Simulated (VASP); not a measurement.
Sb: electric field gradients with PBEsol

Sb:

```xyz
1
Lattice="0.0000 2.3281 2.3050 2.3281 0.0000 2.3050 2.3281 2.3281 0.0000" Properties=species:S:1:pos:R:3 pbc="T T T"
Sb    0.0000    0.0000    0.0000
```

This cell differs from its parent crystal: equal xx and yy strain of +1 %.

| Quantity | Value |
| --- | --- |
| Program | VASP 6.6.1 |
| Task | electric field gradients |
| Functional | PBEsol |
| Potentials or basis | VASP PAW PBE potentials, release 64 (Sb) |
| Cutoff | 400 eV |
| k mesh | 12 × 12 × 12 |
| Occupations | fermi-dirac, width 0.05 eV |
| Spin | no spin polarisation |
| Dipole correction | no |
| Further INCAR settings | ALGO = Normal; EDIFF = 1e-08; NBANDS = 8 |

```
Pressure                                : 3.6 GPa
Band gap on the k mesh                  : zero (an odd number of electrons rules out a gap without spin polarisation)
Largest electric field gradient by atom : Sb -4.5 V/Å²
```

Stress tensor (GPa, compression positive):
```
3.62 0.00 0.00
0.00 3.62 0.00
0.00 0.00 3.42
```

Levels at points of the mesh, in eV from the Fermi level:
```csv
k point,band 1,band 2,band 3,band 4,band 5,band 6
"(0.00, 0.00, 0.00)",-13.60,5.83,5.83,5.83,10.17,10.17
"(0.50, 0.00, 0.00)",-9.41,-6.37,3.86,4.03,8.62,9.19
"(0.50, 0.50, 0.00)",-7.47,-5.34,0.25,0.25,4.06,4.47
"(0.50, 0.00, 0.50)",-7.61,-5.42,0.34,0.42,4.20,4.57
```

Electric field gradients, principal values (V/Å²):
```csv
atom,least,middle,greatest (by size)
1 Sb,2.261,2.261,-4.523
```

Wall time 22 s on 1 thread of Intel Xeon 8481C, on a shared host, peak memory 0.15 GiB.

Caveat: the cell differs from its parent crystal (equal xx and yy strain of +1 %); the cell stands under pressure; without QUAD_EFG the Cq values of the log hold for a quadrupole moment of 1 mb, not for the nuclei; the PAW data sets were made with another functional, which shifts forces and pressure a little; spin-orbit coupling is left out, which moves the levels of the heavy elements; an odd number of electrons without spin polarisation forces a metal; a magnetic or distorted state may lie lower.
